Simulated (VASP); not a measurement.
A run of VASP 6.6.1 is set up as follows.

POSCAR

```
Tc3Sn
1.0
    2.9415865702      0.0000000000      0.0000000000
   -1.4707932851      2.5474886972      0.0000000000
    0.0000000000      0.0000000000      8.6334470000
Sn Tc
1 3
Direct
    0.0000000000      0.0000000000      0.0000000000
    0.3333333333      0.6666666667      0.7382180000
    0.3333333333      0.6666666667      0.2617820000
    0.0000000000      0.0000000000      0.5000000000
```

The input INCAR.step1:

```
SYSTEM = Tc3Sn
PREC = Accurate
ENCUT = 550
ISMEAR = 1
SIGMA = 0.2
LREAL = .False.
LASPH = .True.
NELM = 120
NBANDS = 34
GGA = PE
ALGO = Normal
EDIFF = 1E-5
LWAVE = .True.
LCHARG = .False.
GGA_COMPAT = .False.
```

File INCAR.step2:

```
SYSTEM = Tc3Sn
PREC = Accurate
ENCUT = 550
EDIFF = 1E-6
ISMEAR = 1
SIGMA = 0.2
LREAL = .False.
LASPH = .True.
NELM = 120
ALGO = Normal
ISIF = 2
LWAVE = .False.
LCHARG = .False.
METAGGA = R2SCAN
LMIXTAU = .True.
LUSE_VDW = .True.
IVDW_NL = 2
BPARAM = 11.95
CPARAM = 0.0093
NBANDS = 34
ISTART = 1
GGA_COMPAT = .False.
```

KPOINTS

```
regular mesh
0
Gamma
  10 10 3
  0 0 0
```

Potentials or basis: VASP PAW PBE potentials, release 64 (Sn_d, Tc_pv).

Run with:

```console
$ cat potpaw_PBE.64/Sn_d/POTCAR potpaw_PBE.64/Tc_pv/POTCAR > POTCAR
$ cp INCAR.step1 INCAR
$ mpirun -np 1 vasp_std > vasp.out
$ cp INCAR.step2 INCAR
$ mpirun -np 1 vasp_std > vasp.out
```

(1) Estimate the pressure.

(2) Estimate the largest force.

(3) What does it give for the band gap on the k mesh?

## Answers

(1) -7.4 GPa.

(2) 0.120 eV/Å.

(3) zero (an odd number of electrons rules out a gap without spin polarisation).

Caveat: the cell stands under tension; the PAW data sets were made with another functional, which shifts forces and pressure a little; spin-orbit coupling is left out, which moves the levels of the heavy elements.

Run time: the VASP run behind this (4 atoms in its input) took 5.1 min (wall time) on one MPI rank of Intel Xeon 8481C. The host was shared, so the time is rough.
